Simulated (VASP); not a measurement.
Nb16N (a cell with a defect), 17 atoms in the cell. The cell holds a defect, 17 atoms: a = 6.600 Å, b = 6.600 Å, c = 6.600 Å, α = 90.00°, β = 90.00°, γ = 90.00°. 

```yaml
Program: VASP 6.6.1
Task: single point
Functional: PBE
Potentials_or_basis: VASP PAW PBE potentials, release 64 (Nb_sv, N)
Cutoff: 520 eV
k_mesh: 2 × 2 × 2
Occupations: fermi-dirac, width 0.1 eV
Spin: no spin polarisation
Dipole_correction: no
Further_INCAR_settings: ALGO = Normal; EDIFF = 1e-06; NBANDS = 120
```

Potentials or basis: VASP PAW PBE potentials, release 64 (Nb_sv, N).

Command:

```bash
$ cat potpaw_PBE.64/Nb_sv/POTCAR potpaw_PBE.64/N/POTCAR > POTCAR
$ mpirun -np 1 vasp_std > vasp.out
```

Hardware: 1 thread of Oxide Virtual Turin-like Processor, with other jobs on the host.

Q: Estimate the wall time of this run.

A: Wall time 12 min on 1 thread of Oxide Virtual Turin-like Processor, with other jobs on the host, peak memory 0.41 GiB. Counts: scf iterations 18, k points 8.
